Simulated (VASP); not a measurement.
# HC18 in VASP: relaxation of the atoms with PBE

Aim: the relaxation of the atoms of HC18 with PBE.

Program: VASP 6.6.1. These are calculated values, not measurements. Logs are shortened: lines on timing, memory, paths and dates and some standing lists are left out, and cuts for length are marked.

## Step 1: The cell of the first run

The cell holds a slab with vacuum, 19 atoms: a = 7.398 Å, b = 7.398 Å, c = 12.000 Å, α = 90.00°, β = 90.00°, γ = 120.00°.

## Step 2: Relaxation of the atoms, PBE, collinear spin

Contents of INCAR:

```
ALGO = Normal
EDIFF = 1E-6
EDIFFG = -0.03
ENCUT = 520
GGA = PE
IBRION = 2
ISIF = 2
ISMEAR = -1
ISPIN = 2
LASPH = True
LCHARG = False
LORBIT = 11
LREAL = Auto
LWAVE = False
MAGMOM = 0 0 0 0 0 0 0 0 0 0 0 0 0 0 0 0 0 0 1
NELM = 150
NSW = 80
PREC = Accurate
SIGMA = 0.05
```

Contents of KPOINTS:

```
k-points
0
Gamma
  2 2 1
```

Contents of POSCAR:

```
HC18
1.0
    7.3980000000      0.0000000000      0.0000000000
   -3.6990000000      6.4068560000      0.0000000000
    0.0000000000      0.0000000000     12.0000000000
C H
18 1
Direct
    0.0000000000      0.0000000000      0.0833333000
    0.2222222000      0.1111111000      0.0833333000
    0.0000000000      0.3333333000      0.0833333000
    0.2222222000      0.4444444000      0.0833333000
    0.0000000000      0.6666667000      0.0833333000
    0.2222222000      0.7777778000      0.0833333000
    0.3333333000      0.0000000000      0.0833333000
    0.5555556000      0.1111111000      0.0833333000
    0.3333333000      0.3333333000      0.0833333000
    0.5555556000      0.4444444000      0.0833333000
    0.3333333000      0.6666667000      0.0833333000
    0.5555556000      0.7777778000      0.0833333000
    0.6666667000      0.0000000000      0.0833333000
    0.8888889000      0.1111111000      0.0833333000
    0.6666667000      0.3333333000      0.0833333000
    0.8888889000      0.4444444000      0.0833333000
    0.6666667000      0.6666667000      0.0833333000
    0.8888889000      0.7777778000      0.0833333000
    0.6956967000      0.3991604000      0.1675000000
```

Potentials or basis: VASP PAW PBE potentials, release 64 (C, H).

The run is started by

```console
> cat potpaw_PBE.64/C/POTCAR potpaw_PBE.64/H/POTCAR > POTCAR
> mpirun -np 4 vasp_std > vasp.out
```

OUTCAR:

```text
EDIFF = 1E-6
   EDIFFG = -0.03
   ENCUT = 520
   GGA = PE
   IBRION = 2
   ISIF = 2
   ISMEAR = -1
   ISPIN = 2
   LASPH = True
   LORBIT = 11
   LREAL = Auto
   NELM = 150
   NSW = 80
   PREC = Accurate

 ion  position               nearest neighbor table
   1  0.000  0.000  0.083-   2 1.42  14 1.42  18 1.42
   2  0.222  0.111  0.083-   1 1.42   7 1.42   9 1.42
   3  0.000  0.333  0.083-   4 1.42  16 1.42  14 1.42
   4  0.222  0.444  0.083-   3 1.42   9 1.42  11 1.42
   5  0.000  0.667  0.083-   6 1.42  18 1.42  16 1.42
   6  0.222  0.778  0.083-   5 1.42  11 1.42   7 1.42
   7  0.333  0.000  0.083-   2 1.42   6 1.42   8 1.42
   8  0.556  0.111  0.083-  13 1.42  15 1.42   7 1.42
   9  0.333  0.333  0.083-   4 1.42   2 1.42  10 1.42
  10  0.556  0.444  0.083-  15 1.42   9 1.42  17 1.42
  11  0.333  0.667  0.083-   6 1.42  12 1.42   4 1.42
  12  0.556  0.778  0.083-  17 1.42  13 1.42  11 1.42
  13  0.667  0.000  0.083-  14 1.42   8 1.42  12 1.42
  14  0.889  0.111  0.083-  13 1.42   1 1.42   3 1.42
  15  0.667  0.333  0.083-  19 1.09  16 1.42  10 1.42   8 1.42
  16  0.889  0.444  0.083-  15 1.42   3 1.42   5 1.42
  17  0.667  0.667  0.083-  18 1.42  12 1.42  10 1.42
  18  0.889  0.778  0.083-  17 1.42   5 1.42   1 1.42
  19  0.696  0.399  0.167-  15 1.09

  LATTYP: Found a hexagonal cell.
 ALAT       =     7.3980000000
 C/A-ratio  =     1.6220600162

  Lattice vectors:

 A1 = (   7.3980000000,   0.0000000000,   0.0000000000)
 A2 = (  -3.6990000000,   6.4068560000,   0.0000000000)
 A3 = (   0.0000000000,   0.0000000000,  12.0000000000)

Analysis of symmetry for initial positions (statically):
=====================================================================
 Subroutine PRICEL returns:
 Original cell was already a primitive cell.

 Routine SETGRP: Setting up the symmetry group for a
 hexagonal supercell.

 Subroutine GETGRP returns: Found  1 space group operations
 (whereof  1 operations were pure point group operations)
 out of a pool of 24 trial point group operations.

The static configuration has the point symmetry C_1 .

Analysis of symmetry for dynamics (positions and initial velocities):
=====================================================================
 Subroutine PRICEL returns:
 Original cell was already a primitive cell.

 Routine SETGRP: Setting up the symmetry group for a
 hexagonal supercell.

 Subroutine GETGRP returns: Found  1 space group operations
 (whereof  1 operations were pure point group operations)
 out of a pool of 24 trial point group operations.

The dynamic configuration has the point symmetry C_1 .

Analysis of structural, dynamic, and magnetic symmetry:
=====================================================================
 Subroutine PRICEL returns:
 Original cell was already a primitive cell.

 Routine SETGRP: Setting up the symmetry group for a
 hexagonal supercell.

 Subroutine GETGRP returns: Found  1 space group operations
 (whereof  1 operations were pure point group operations)
 out of a pool of 24 trial point group operations.

The overall configuration has the point symmetry C_1 .

 Subroutine INISYM returns: Found  1 space group operations
 (whereof  1 operations are pure point group operations),
 and found     1 'primitive' translations

----------------------------------------------------------------------------------------

                                     Primitive cell

  volume of cell :     568.7750

  direct lattice vectors                    reciprocal lattice vectors
     7.398000000  0.000000000  0.000000000     0.135171668  0.078041398  0.000000000
    -3.699000000  6.406856000  0.000000000     0.000000000  0.156082796  0.000000000
     0.000000000  0.000000000 12.000000000     0.000000000  0.000000000  0.083333333

  length of vectors
     7.398000000  7.398000054 12.000000000     0.156082797  0.156082796  0.083333333

  position of ions in fractional coordinates (direct lattice)
     0.000000000  0.000000000  0.083333300
     0.222222200  0.111111100  0.083333300
     0.000000000  0.333333300  0.083333300
     0.222222200  0.444444400  0.083333300
     0.000000000  0.666666700  0.083333300
     0.222222200  0.777777800  0.083333300
[... 11 lines left out ...]
     0.888888900  0.777777800  0.083333300
     0.695696700  0.399160400  0.167500000

  ion indices of the primitive-cell ions
   primitive index   ion index
                 1           1
                 2           2
                 3           3
                 4           4
                 5           5
                 6           6
[... 11 lines left out ...]
                18          18
                19          19

----------------------------------------------------------------------------------------

 KPOINTS: k-points

Automatic generation of k-mesh.
 Grid dimensions read from file:
 generate k-points for:    2    2    1

 Generating k-lattice:

  Cartesian coordinates                     Fractional coordinates (reciprocal lattice)
     0.067585834  0.039020699  0.000000000     0.500000000  0.000000000  0.000000000
     0.000000000  0.078041398  0.000000000     0.000000000  0.500000000  0.000000000
     0.000000000  0.000000000  0.083333333     0.000000000  0.000000000  1.000000000

  Length of vectors
     0.078041399  0.078041398  0.083333333

  Shift w.r.t. Gamma in fractional coordinates (k-lattice)
     0.000000000  0.000000000  0.000000000

 Subroutine IBZKPT returns following result:
 ===========================================

 Found      4 irreducible k-points:

 Following reciprocal coordinates:
            Coordinates               Weight
  0.000000  0.000000  0.000000      1.000000
  0.500000  0.000000  0.000000      1.000000
  0.000000  0.500000  0.000000      1.000000
  0.500000  0.500000  0.000000      1.000000
   k-points           NKPTS =      4   k-points in BZ     NKDIM =      4   number of bands    NBANDS=     48
   number of dos      NEDOS =    301   number of ions     NIONS =     19
   total plane-waves  NPLWV = 282240
   dimension x,y,z NGX =    56 NGY =   56 NGZ =   90
   dimension x,y,z NGXF=   112 NGYF=  112 NGZF=  180
   ions per type =              18   1
   NGX,Y,Z   is equivalent  to a cutoff of  12.58, 12.58, 12.47 a.u.
   NGXF,Y,Z  is equivalent  to a cutoff of  25.17, 25.17, 24.94 a.u.
 SYSTEM =  unknown system
   PREC   = accura    normal or accurate (medium, high low for compatibility)
   ISTART =      0    job   : 0-new  1-cont  2-samecut
   ICHARG =      2    charge: 1-file 2-atom 10-const
   ISPIN  =      2    spin polarized calculation?
   LNONCOLLINEAR =      F non collinear calculations
   LSORBIT =      F    spin-orbit coupling
   LASPH  =      T    aspherical Exc in radial PAW
   ENCUT  =  520.0 eV  38.22 Ry    6.18 a.u.  13.76 13.76 22.31*2*pi/ulx,y,z
   NELM   =    150;   NELMIN=  2; NELMDL= -5     # of ELM steps
   EDIFF  = 0.1E-05   stopping-criterion for ELM
   LREAL  =      T    real-space projection
   EDIFFG = -.3E-01   stopping-criterion for IOM
   NSW    =     80    number of steps for IOM
   IBRION =      2    ionic relax: 0-MD 1-quasi-New 2-CG
   NFREE  =      1    steps in history (QN), initial steepest desc. (CG)
   ISIF   =      2    stress and relaxation
   ISYM   =      2    0-nonsym 1-usesym 2-fastsym
   POTIM  = 0.5000    time-step for ionic-motion
   TEBEG  =    0.0;   TEEND  =   0.0 temperature during run
   PSTRESS=    0.0 pullay stress
   NELECT =      73.0000    total number of electrons
   NUPDOWN=      -1.0000    fix difference up-down
   EMIN   =  10.00;   EMAX   =-10.00  energy-range for DOS
   EFERMI =   0.00;   METHOD = LEGACY
   ISMEAR =    -1;   SIGMA  =   0.05  broadening in eV -4-tet -1-fermi 0-gaus
   EFERMI_NEDOS =   21; number of points for ismear=-14 and -15
   IALGO  =     38    algorithm
   IMIX   =      4    mixing-type and parameters
     AMIX     =   0.40;   BMIX     =  1.00
     AMIX_MAG =   1.60;   BMIX_MAG =  1.00
  volume/ion in A,a.u.               =      29.94       202.01
  Fermi-wavevector in a.u.,A,eV,Ry     =   0.825789  1.560514  9.278180  0.681927
  Thomas-Fermi vector in A             =   1.937708
   LORBIT       =     11    0 simple, 1 ext, 2 COOP (PROOUT), +10 PAW based schemes
   GGA     = PE    functional components
   LHFCALC =     F    Hartree Fock is set to
   AEXX    =    0.0000 exact exchange contribution
   IVDW    =     0    specifies the selected vdW correction
   LEPSILON=     F    determine dielectric tensor
   LRPA    =     F    only Hartree local field effects (RPA)
 conjugate gradient relaxation of ions
 spin polarized calculation
  energy-cutoff  :      520.00
  volume of cell :      568.78
 maximum number of plane-waves:     15363
 NGX is ok and might be reduce to    56

--------------------------------------- Ionic step        1  -------------------------------------------

 number of electron      73.0000001 magnetization      -0.0000066

 number of electron      73.0000001 magnetization       0.0000030

 Free energy of the ion-electron system (eV)
  ---------------------------------------------------
  ext. energy  EPLUGINS =         0.00000000
  ---------------------------------------------------
  free energy    TOTEN  =      -166.86669168 eV

  energy without entropy =     -166.86640611  energy(sigma->0) =     -166.86654889

------------------------ aborting loop because EDIFF is reached ----------------------------------------

  FORCE on cell =-STRESS in cart. coord.  units (eV):
  Direction    XX          YY          ZZ          XY          YZ          ZX
  --------------------------------------------------------------------------------------
  -------------------------------------------------------------------------------------
  Total        6.6104041      5.3113853      2.4278171     -0.0664001     -0.3541813     -0.0368984
  in kB       18.6207879     14.9615935      6.8388963     -0.1870417     -0.9976901     -0.1039388
  external PRESSURE =      13.4737592 kB  Pullay stress =       0.0000000 kB
[... 144 lines left out ...]
  FREE ENERGIE OF THE ION-ELECTRON SYSTEM (eV)
  ---------------------------------------------------
  free  energy   TOTEN  =      -167.0890412117 eV

  energy  without entropy=     -167.0883010005  energy(sigma->0) =     -167.08867111

[... ionic steps 4 to 31 ...]

--------------------------------------- Ionic step       32  -------------------------------------------

 number of electron      72.9999999 magnetization      -0.0000107

 number of electron      72.9999999 magnetization       0.0001711
[... 105 lines left out ...]
 number of electron      72.9999999 magnetization       0.0005974

 number of electron      72.9999999 magnetization      -0.0001196

 Free energy of the ion-electron system (eV)
  ---------------------------------------------------
  ext. energy  EPLUGINS =         0.00000000
  ---------------------------------------------------
  free energy    TOTEN  =      -167.68715137 eV

  energy without entropy =     -167.58688925  energy(sigma->0) =     -167.63702031

 E-fermi :  -1.5534     XC(G=0):  -3.6475

 val. band max:       -1.5731306695   @ k =   0.0000   0.0000   0.0000
 cond. band min:      -1.5309499896   @ k =   0.0000   0.5000   0.0000
 fundamental gap:      0.0421806799
 Fermi energy:        -1.5533718945

 spin component 1

 k-point     1 :       0.0000    0.0000    0.0000
  band No.  band energies     occupation
      1     -21.1233      1.00000
      2     -18.6082      1.00000
      3     -18.5791      1.00000
      4     -18.5781      1.00000
      5     -18.5253      1.00000
      6     -18.4777      1.00000
[... 193 lines left out ...]
     47       4.0466      0.00000
     48       4.1861      0.00000
 Fermi energy:        -1.5533718945

 spin component 2

 k-point     1 :       0.0000    0.0000    0.0000
  band No.  band energies     occupation
      1     -21.1233      1.00000
      2     -18.6082      1.00000
      3     -18.5791      1.00000
      4     -18.5781      1.00000
      5     -18.5253      1.00000
      6     -18.4777      1.00000
[... 239 lines left out ...]
  FREE ENERGIE OF THE ION-ELECTRON SYSTEM (eV)
  ---------------------------------------------------
  free  energy   TOTEN  =      -167.6871513714 eV

  energy  without entropy=     -167.5868892461  energy(sigma->0) =     -167.63702031

 reached required accuracy - stopping structural energy minimisation

 total charge

# of ion       s       p       d       tot
------------------------------------------
    1        0.862   1.786   0.000   2.648
    2        0.860   1.779   0.000   2.639
    3        0.863   1.796   0.000   2.659
    4        0.864   1.793   0.000   2.657
    5        0.863   1.796   0.000   2.659
    6        0.864   1.792   0.000   2.656
[... 11 lines left out ...]
   18        0.860   1.778   0.000   2.638
   19        0.605   0.040   0.000   0.646
--------------------------------------------------
tot         16.106  32.219   0.000  48.325

 magnetization (x)

# of ion       s       p       d       tot
------------------------------------------
    1       -0.000  -0.000   0.000  -0.000
    2        0.000   0.000   0.000   0.000
    3       -0.000  -0.000   0.000  -0.000
    4        0.000   0.000   0.000   0.000
    5       -0.000  -0.000   0.000  -0.000
    6        0.000   0.000   0.000   0.000
[... 11 lines left out ...]
   18        0.000   0.000   0.000   0.000
   19       -0.000  -0.000   0.000  -0.000
--------------------------------------------------
tot         -0.000  -0.000   0.000  -0.000
```

Wall time 48 min (4 MPI ranks of Intel Xeon Platinum 8488C (Sapphire Rapids), shared host); peak memory 0.35 GiB.

Results:

| Quantity | Value |
| --- | --- |
| Free energy | -167.6872 eV |
| Energy gained by relaxing | 43.2 meV/atom |
| Ionic steps | 34 |
| Largest force after relaxing | 0.026 eV/Å |
| Net moment | 0.00 μB per cell |
| Valence electrons inside the program's atomic spheres | C 2.65, 2.64, 2.66, 2.63 (each value once); H 0.65 |

Forces on the atoms (eV/Å):
```
C    0.002 -0.019  0.010
C    0.009 -0.001  0.009
C   -0.009 -0.012  0.006
C   -0.004 -0.003 -0.015
C   -0.003  0.009 -0.008
C    0.003  0.022 -0.006
C   -0.007 -0.003  0.021
C    0.000  0.025 -0.008
C    0.018 -0.007  0.008
C   -0.006 -0.007 -0.013
C    0.003 -0.010 -0.005
C   -0.009  0.023 -0.007
C    0.007 -0.008  0.023
C   -0.013  0.010  0.008
C    0.001 -0.004  0.008
C    0.004 -0.010 -0.016
C    0.004  0.002 -0.008
C    0.003  0.000 -0.013
H    0.000 -0.008  0.005
```

The path:
```csv
step,energy change (eV),largest force (eV/Å),pressure (GPa)
1,0.0000,2.8732,1.35
2,0.4301,5.3585,1.54
3,-0.2223,1.3759,1.27
4,-0.3032,1.7935,1.23
5,-0.3470,1.0713,1.23
6,-0.4968,0.8838,1.18
7,-0.5032,0.8353,1.16
8,-0.5969,0.9362,1.01
9,-0.5978,0.7974,1.02
10,-0.6517,0.7460,0.95
11,-0.6533,0.6136,0.96
12,-0.7103,0.4467,0.92
13,-0.7132,0.5379,0.91
14,-0.7427,0.4562,0.93
15,-0.7432,0.4814,0.94
16,-0.7717,0.3741,0.94
17,-0.7743,0.3834,0.94
18,-0.7931,0.2251,0.86
19,-0.7932,0.2281,0.86
20,-0.7999,0.2497,0.83
21,-0.8000,0.2563,0.83
22,-0.8067,0.1499,0.82
23,-0.8088,0.2429,0.81
24,-0.8139,0.2067,0.78
25,-0.8147,0.1985,0.77
26,-0.8177,0.1247,0.73
27,-0.8178,0.1004,0.74
28,-0.8192,0.0932,0.72
29,-0.8192,0.0994,0.72
30,-0.8199,0.0486,0.71
31,-0.8200,0.0567,0.71
32,-0.8203,0.0359,0.70
33,-0.8203,0.0357,0.70
34,-0.8205,0.0262,0.69
```

Final structure:
```
C H
1.0
     7.39800    0.00000    0.00000
    -3.69900    6.40686    0.00000
     0.00000    0.00000   12.00000
C H
18 1
Direct
  0.00159 0.00355 0.08092
  0.22371 0.11464 0.08107
  0.00229 0.33796 0.07916
  0.22411 0.44862 0.07490
  0.00217 0.66965 0.07940
  0.22405 0.78091 0.07473
  0.33527 0.00275 0.07880
  0.55457 0.10955 0.08403
  0.33524 0.33796 0.07909
  0.55461 0.45041 0.08441
  0.33491 0.67022 0.07394
  0.55648 0.78092 0.07469
  0.66709 0.00278 0.07879
  0.89054 0.11462 0.08109
  0.66812 0.33669 0.11152
  0.89538 0.45041 0.08449
  0.66709 0.66966 0.07934
  0.89048 0.78133 0.08157
  0.66800 0.33655 0.20558
```

Caveat: the k points lie up to 0.49 Å⁻¹ apart; there is no dipole correction, which matters where the two faces differ.
